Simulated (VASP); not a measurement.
Wanted: the native input for a VASP 6.6.1 run.

```
Task                   : single point
Functional             : PBEsol
Potentials or basis    : VASP PAW PBE potentials, release 64 (Se)
Cutoff                 : 500 eV
k mesh                 : 16 × 16 × 16
Occupations            : gaussian, width 0.05 eV
Spin                   : no spin polarisation
Dipole correction      : no
Further INCAR settings : ALGO = Normal; EDIFF = 1e-06; NBANDS = 9
```

The structure of Se lies in POSCAR:

```
Se
1.0
    1.8876045388      1.0898089886      1.5408600407
   -1.8876045388      1.0898089886      1.5408600407
    0.0000000000     -2.1796179773      1.5408600406
Se
1
Direct
    0.0000000000      0.0000000000      0.0000000000
```

This isn't the form of Se at room conditions, which is trigonal, of chains.

One way to write it, as run:

INCAR

```
PREC = Accurate
ENCUT = 500
EDIFF = 1E-6
ISMEAR = 0
SIGMA = 0.05
LREAL = F
LASPH = T
NELM = 120
ALGO = Normal
ISIF = 2
LWAVE = F
LCHARG = T
GGA = PS
LELF = T
LVHAR = T
NBANDS = 9
GGA_COMPAT = F
```

KPOINTS

```
regular mesh
0
Gamma
  16 16 16
```

Potentials or basis: VASP PAW PBE potentials, release 64 (Se).

Launch:

```console
$ cat potpaw_PBE.64/Se/POTCAR > POTCAR
$ mpirun -np 1 vasp_std > vasp.out
```

Results of the run:

| Property | Result |
| --- | --- |
| Pressure | 14.0 GPa |
| Band gap on the k mesh | zero (bands 3 and 4 overlap by 7.63 eV) |

Caveat: the cell stands under pressure; the PAW data sets were made with another functional, which shifts forces and pressure a little.

It took 25 s on 1 thread of Intel(R) Xeon(R) Processor (Emerald Rapids) (shared host), peak memory 0.18 GiB.
